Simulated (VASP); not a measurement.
# MgO (Cmc2_1) in VASP: single point with PBEsol

Aim: the single point of MgO with PBEsol.

All numbers are computed with VASP 6.6.1; they aren't measurements. Logs are shortened: lines on timing, memory, paths and dates and some standing lists are left out, and cuts for length are marked.

## 1. The cell of the first run

Symmetry: Cmc2_1, No. 36, orthorhombic system. The conventional cell has a = 3.303 Å, b = 5.722 Å, c = 5.019 Å, α = 90.00°, β = 90.00°, γ = 90.00°. Mg (site symmetry m) has 4 O at 1.97 to 2.00 Å within 2.6 Å. Within 2.6 Å of O (site symmetry m) lie 4 Mg at 1.97 to 2.00 Å.

## 2. Single point, PBEsol

INCAR

```
SYSTEM = MgO
PREC = Accurate ; ENCUT = 600
EDIFF = 1E-6 ; ISMEAR = 0
SIGMA = 0.05 ; LREAL = .False.
LASPH = .True. ; NELM = 120
ALGO = Normal ; ISIF = 2
LWAVE = .False. ; LCHARG = .False.
GGA = PS ; ISYM = 0
NBANDS = 16 ; GGA_COMPAT = .False.
```

KPOINTS

```
Automatic mesh
0
Gamma
  9 9 6
  0.5 0.5 0.5
```

POSCAR

```
MgO
1.0
    3.3034677759      0.0000000000      0.0000000000
   -1.6517338880      2.8608870145      0.0000000000
    0.0000000000      0.0000000000      5.0193881071
Mg O
2 2
Direct
    0.3270415784      0.6540831568      0.0036583441
    0.6729584216      0.3459168432      0.5036583441
    0.3391702056      0.6783404112      0.4009416559
    0.6608297944      0.3216595888      0.9009416559
```

Potentials or basis: VASP PAW PBE potentials, release 64 (Mg, O).

The run is started by

```console
cat potpaw_PBE.64/Mg/POTCAR potpaw_PBE.64/O/POTCAR > POTCAR
mpirun -np 1 vasp_std > vasp.out
```

OUTCAR:

```text
SYSTEM = MgO
   PREC = Accurate
   ENCUT = 600
   EDIFF = 1E-6
   ISMEAR = 0
   LREAL = .False.
   LASPH = .True.
   NELM = 120
   ISIF = 2
   GGA = PS
   ISYM = 0

 ion  position               nearest neighbor table
   1  0.327  0.654  0.004-   4 1.97   4 1.97   4 1.98   3 2.00   2 3.13   2 3.13   2 3.13   2 3.13
                             2 3.20   2 3.20
   2  0.673  0.346  0.504-   3 1.97   3 1.97   3 1.98   4 2.00   1 3.13   1 3.13   1 3.13   1 3.13
                             1 3.20   1 3.20
   3  0.339  0.678  0.401-   2 1.97   2 1.97   2 1.98   1 2.00
   4  0.661  0.322  0.901-   1 1.97   1 1.97   1 1.98   2 2.00

IMPORTANT INFORMATION: All symmetrisations will be switched off!
NOSYMM: (Re-)initialisation of all symmetry stuff for point group C_1.

----------------------------------------------------------------------------------------

                                     Primitive cell

  volume of cell :      47.4375

  direct lattice vectors                    reciprocal lattice vectors
     3.303467776  0.000000000  0.000000000     0.302712201  0.174770971  0.000000000
    -1.651733888  2.860887014  0.000000000     0.000000000  0.349541941  0.000000000
     0.000000000  0.000000000  5.019388107     0.000000000  0.000000000  0.199227471

  length of vectors
     3.303467776  3.303467776  5.019388107     0.349541941  0.349541941  0.199227471

  position of ions in fractional coordinates (direct lattice)
     0.327041578  0.654083157  0.003658344
     0.672958422  0.345916843  0.503658344
     0.339170206  0.678340411  0.400941656
     0.660829794  0.321659589  0.900941656

  ion indices of the primitive-cell ions
   primitive index   ion index
                 1           1
                 2           2
                 3           3
                 4           4

----------------------------------------------------------------------------------------

 KPOINTS: Automatic mesh

Automatic generation of k-mesh.
 Grid dimensions read from file:
 generate k-points for:    9    9    6

 Generating k-lattice:

  Cartesian coordinates                     Fractional coordinates (reciprocal lattice)
     0.033634689  0.019418997  0.000000000     0.111111111  0.000000000  0.000000000
     0.000000000  0.038837993  0.000000000     0.000000000  0.111111111  0.000000000
     0.000000000  0.000000000  0.033204579     0.000000000  0.000000000  0.166666667

  Length of vectors
     0.038837993  0.038837993  0.033204579

  Shift w.r.t. Gamma in fractional coordinates (k-lattice)
     0.500000000  0.500000000  0.500000000

 Subroutine IBZKPT returns following result:
 ===========================================

 Found    729 irreducible k-points:

 Following reciprocal coordinates:
            Coordinates               Weight
  0.055556  0.055556  0.083333      2.000000
 -0.055556  0.111111  0.083333      2.000000
 -0.111111  0.055556  0.083333      2.000000
 -0.055556 -0.055556  0.083333      2.000000
  0.055556 -0.111111  0.083333      2.000000
  0.111111 -0.055556  0.083333      2.000000
[... 16 lines left out ...]
  0.055556 -0.333333  0.083333      2.000000
  0.333333 -0.277778  0.083333      2.000000
 [... further k-points ...]
   k-points           NKPTS =    729   k-points in BZ     NKDIM =    729   number of bands    NBANDS=     16
   number of dos      NEDOS =    301   number of ions     NIONS =      4
   total plane-waves  NPLWV =  31360
   dimension x,y,z NGX =    28 NGY =   28 NGZ =   40
   dimension x,y,z NGXF=    56 NGYF=   56 NGZF=   80
   ions per type =               2   2
   NGX,Y,Z   is equivalent  to a cutoff of  14.09, 14.09, 13.25 a.u.
   NGXF,Y,Z  is equivalent  to a cutoff of  28.18, 28.18, 26.50 a.u.
 SYSTEM =  MgO
   PREC   = accura    normal or accurate (medium, high low for compatibility)
   ISTART =      0    job   : 0-new  1-cont  2-samecut
   ICHARG =      2    charge: 1-file 2-atom 10-const
   ISPIN  =      1    spin polarized calculation?
   LNONCOLLINEAR =      F non collinear calculations
   LSORBIT =      F    spin-orbit coupling
   LASPH  =      T    aspherical Exc in radial PAW
   ENCUT  =  600.0 eV  44.10 Ry    6.64 a.u.   6.60  6.60 10.02*2*pi/ulx,y,z
   NELM   =    120;   NELMIN=  2; NELMDL= -5     # of ELM steps
   EDIFF  = 0.1E-05   stopping-criterion for ELM
   LREAL  =      F    real-space projection
   EDIFFG = 0.1E-04   stopping-criterion for IOM
   NSW    =      0    number of steps for IOM
   IBRION =     -1    ionic relax: 0-MD 1-quasi-New 2-CG
   NFREE  =      0    steps in history (QN), initial steepest desc. (CG)
   ISIF   =      2    stress and relaxation
   ISYM   =      0    0-nonsym 1-usesym 2-fastsym
   POTIM  = 0.5000    time-step for ionic-motion
   TEBEG  =    0.0;   TEEND  =   0.0 temperature during run
   PSTRESS=    0.0 pullay stress
   NELECT =      16.0000    total number of electrons
   NUPDOWN=      -1.0000    fix difference up-down
   EMIN   =  10.00;   EMAX   =-10.00  energy-range for DOS
   EFERMI =   0.00;   METHOD = LEGACY
   ISMEAR =     0;   SIGMA  =   0.05  broadening in eV -4-tet -1-fermi 0-gaus
   EFERMI_NEDOS =   21; number of points for ismear=-14 and -15
   IALGO  =     38    algorithm
   IMIX   =      4    mixing-type and parameters
     AMIX     =   0.40;   BMIX     =  1.00
     AMIX_MAG =   1.60;   BMIX_MAG =  1.00
  volume/ion in A,a.u.               =      11.86        80.03
  Fermi-wavevector in a.u.,A,eV,Ry     =   1.139570  2.153475 17.668792  1.298620
  Thomas-Fermi vector in A             =   2.276273
   LORBIT       =      0    0 simple, 1 ext, 2 COOP (PROOUT), +10 PAW based schemes
   GGA     = PS    functional components
   LHFCALC =     F    Hartree Fock is set to
   AEXX    =    0.0000 exact exchange contribution
   IVDW    =     0    specifies the selected vdW correction
   LEPSILON=     F    determine dielectric tensor
   LRPA    =     F    only Hartree local field effects (RPA)
 non-spin polarized calculation
 Gauss-broadening in eV      SIGMA  =   0.05
  energy-cutoff  :      600.00
  volume of cell :       47.44
 maximum number of plane-waves:      1608
   NGX = 13   NGY = 13   NGZ = 21

 number of electron      16.0000007 magnetization

 Free energy of the ion-electron system (eV)
  ---------------------------------------------------
  ext. energy  EPLUGINS =         0.00000000
  ---------------------------------------------------
  free energy    TOTEN  =       -24.54934800 eV

  energy without entropy =      -24.54934800  energy(sigma->0) =      -24.54934800

 E-fermi :   1.0960     XC(G=0):  -9.9583

 val. band max:        0.8872436934   @ k =  -0.0556  -0.0556   0.0833
 cond. band min:       4.5943007962   @ k =   0.0000  -0.0556   0.0833
 fundamental gap:      3.7070571028
 Fermi energy:         1.0959528889

 k-point     1 :       0.0556    0.0556    0.0833
  band No.  band energies     occupation
      1     -15.1176      2.00000
      2     -14.3664      2.00000
      3      -2.2047      2.00000
      4       0.0401      2.00000
      5       0.1031      2.00000
      6       0.2990      2.00000
[... 8 lines left out ...]
     15      17.0151      0.00000
     16      17.3643      0.00000

 k-point     2 :      -0.0556    0.1111    0.0833
  band No.  band energies     occupation
      1     -15.1176      2.00000
      2     -14.3664      2.00000
      3      -2.2047      2.00000
      4       0.0401      2.00000
      5       0.1031      2.00000
      6       0.2990      2.00000
[... 8 lines left out ...]
     15      17.0151      0.00000
     16      17.3643      0.00000

 k-point     3 :      -0.1111    0.0556    0.0833
  band No.  band energies     occupation
      1     -15.1181      2.00000
      2     -14.3657      2.00000
      3      -2.2058      2.00000
      4       0.0652      2.00000
      5       0.0667      2.00000
      6       0.2705      2.00000
[... 8 lines left out ...]
     15      17.0203      0.00000
     16      17.6301      0.00000

 k-point     4 :      -0.0556   -0.0556    0.0833
  band No.  band energies     occupation
      1     -15.1176      2.00000
      2     -14.3664      2.00000
      3      -2.2047      2.00000
      4       0.0401      2.00000
      5       0.1031      2.00000
      6       0.2990      2.00000
[... 8 lines left out ...]
     15      17.0151      0.00000
     16      17.3643      0.00000

 k-point     5 :       0.0556   -0.1111    0.0833
  band No.  band energies     occupation
      1     -15.1176      2.00000
      2     -14.3664      2.00000
      3      -2.2047      2.00000
      4       0.0401      2.00000
      5       0.1031      2.00000
      6       0.2990      2.00000
[... 8 lines left out ...]
     15      17.0151      0.00000
     16      17.3643      0.00000

 k-point     6 :       0.1111   -0.0556    0.0833
  band No.  band energies     occupation
      1     -15.1181      2.00000
      2     -14.3657      2.00000
      3      -2.2058      2.00000
      4       0.0652      2.00000
      5       0.0667      2.00000
      6       0.2705      2.00000
[... 8 lines left out ...]
     15      17.0203      0.00000
     16      17.6320      0.00000

 k-point     7 :       0.1667    0.0556    0.0833
  band No.  band energies     occupation
      1     -14.9751      2.00000
      2     -14.3201      2.00000
      3      -1.9341      2.00000
      4      -0.7001      2.00000
      5      -0.3214      2.00000
      6       0.0689      2.00000
[... 8 lines left out ...]
     15      16.0900      0.00000
     16      16.5106      0.00000

 k-point     8 :      -0.0556    0.2222    0.0833
  band No.  band energies     occupation
      1     -14.9735      2.00000
      2     -14.3224      2.00000
      3      -1.9307      2.00000
      4      -0.6583      2.00000
      5      -0.3516      2.00000
      6       0.0730      2.00000
[... 8 lines left out ...]
     15      16.0019      0.00000
     16      16.6126      0.00000

 k-point     9 :      -0.2222    0.1667    0.0833
  band No.  band energies     occupation
      1     -14.9763      2.00000
      2     -14.3185      2.00000
      3      -1.9365      2.00000
      4      -0.7140      2.00000
      5      -0.3214      2.00000
      6       0.0656      2.00000
[... 8 lines left out ...]
     15      15.9713      0.00000
     16      16.6132      0.00000
[... 172 lines left out ...]
 k-point    19 :       0.2778    0.0556    0.0833
  band No.  band energies     occupation
      1     -14.7685      2.00000
      2     -14.2726      2.00000
      3      -1.6440      2.00000
      4      -1.3647      2.00000
      5      -0.7599      2.00000
      6      -0.1528      2.00000
[... 8 lines left out ...]
     15      15.3929      0.00000
     16      16.4130      0.00000

 k-point    20 :      -0.0556    0.3333    0.0833
  band No.  band energies     occupation
      1     -14.7621      2.00000
      2     -14.2807      2.00000
      3      -1.6148      2.00000
      4      -1.3248      2.00000
      5      -0.7978      2.00000
      6      -0.1530      2.00000
[... 8 lines left out ...]
     15      15.3018      0.00000
     16      16.5187      0.00000

 k-point    21 :      -0.3333    0.2778    0.0833
  band No.  band energies     occupation
      1     -14.7703      2.00000
      2     -14.2703      2.00000
      3      -1.6462      2.00000
      4      -1.3741      2.00000
      5      -0.7627      2.00000
      6      -0.1511      2.00000
[... 8 lines left out ...]
     15      15.4352      0.00000
     16      16.4879      0.00000

 k-point    22 :      -0.2778   -0.0556    0.0833
  band No.  band energies     occupation
      1     -14.7685      2.00000
      2     -14.2726      2.00000
      3      -1.6440      2.00000
      4      -1.3647      2.00000
      5      -0.7599      2.00000
      6      -0.1528      2.00000
[... 8 lines left out ...]
     15      15.3929      0.00000
     16      16.4130      0.00000

 k-point    23 :       0.0556   -0.3333    0.0833
  band No.  band energies     occupation
      1     -14.7621      2.00000
      2     -14.2807      2.00000
      3      -1.6148      2.00000
      4      -1.3248      2.00000
      5      -0.7978      2.00000
      6      -0.1530      2.00000
[... 8 lines left out ...]
     15      15.3018      0.00000
     16      16.5187      0.00000

 k-point    24 :       0.3333   -0.2778    0.0833
  band No.  band energies     occupation
      1     -14.7703      2.00000
      2     -14.2703      2.00000
      3      -1.6462      2.00000
      4      -1.3741      2.00000
      5      -0.7627      2.00000
      6      -0.1511      2.00000
[... 8 lines left out ...]
     15      15.4352      0.00000
     16      16.4879      0.00000

 [... further k-points ...]
[... 5 lines left out ...]
  --------------------------------------------------------------------------------------
  -------------------------------------------------------------------------------------
  Total       -0.1367887     -0.1751038     -0.1306219     -0.0000048     -0.0000000      0.0000000
  in kB       -4.6199720     -5.9140435     -4.4116902     -0.0001624     -0.0000003      0.0000001
  external PRESSURE =      -4.9819019 kB  Pullay stress =       0.0000000 kB

 VOLUME and BASIS-vectors are now :
 -----------------------------------------------------------------------------
  energy-cutoff  :      600.00
  volume of cell :       47.44
      direct lattice vectors                 reciprocal lattice vectors
     3.303467776  0.000000000  0.000000000     0.302712201  0.174770971  0.000000000
    -1.651733888  2.860887014  0.000000000     0.000000000  0.349541941  0.000000000
     0.000000000  0.000000000  5.019388107     0.000000000  0.000000000  0.199227471

 POSITION                                       TOTAL-FORCE (eV/Angst)
 -----------------------------------------------------------------------------------
     -0.00000      1.87126      0.01836        -0.000000      0.114156      0.010351
      1.65173      0.98963      2.52806         0.000000     -0.114156      0.010351
     -0.00000      1.94066      2.01248         0.000000     -0.074635     -0.010351
      1.65173      0.92023      4.52218        -0.000000      0.074635     -0.010351
 -----------------------------------------------------------------------------------
    total drift:                               -0.000000     -0.000000      0.001159

  FREE ENERGIE OF THE ION-ELECTRON SYSTEM (eV)
  ---------------------------------------------------
  free  energy   TOTEN  =       -24.5493479963 eV

  energy  without entropy=      -24.5493479963  energy(sigma->0) =      -24.54934800
```

Wall time 9 min (1 thread of Oxide Virtual Turin-like, shared host); peak memory 0.65 GiB.

Results:

```
Free energy            : -24.5493 eV
Pressure               : -0.5 GPa
Largest force          : 0.115 eV/Å
Band gap on the k mesh : 3.71 eV
```

Forces on the atoms (eV/Å):
```
Mg   0.000  0.114  0.010
Mg   0.000 -0.114  0.010
O    0.000 -0.075 -0.010
O    0.000  0.075 -0.010
```

Caveat: the PAW data sets were made with another functional, which shifts forces and pressure a little; a shifted mesh leaves out Γ, where band edges can lie. A k mesh can miss the band edges.
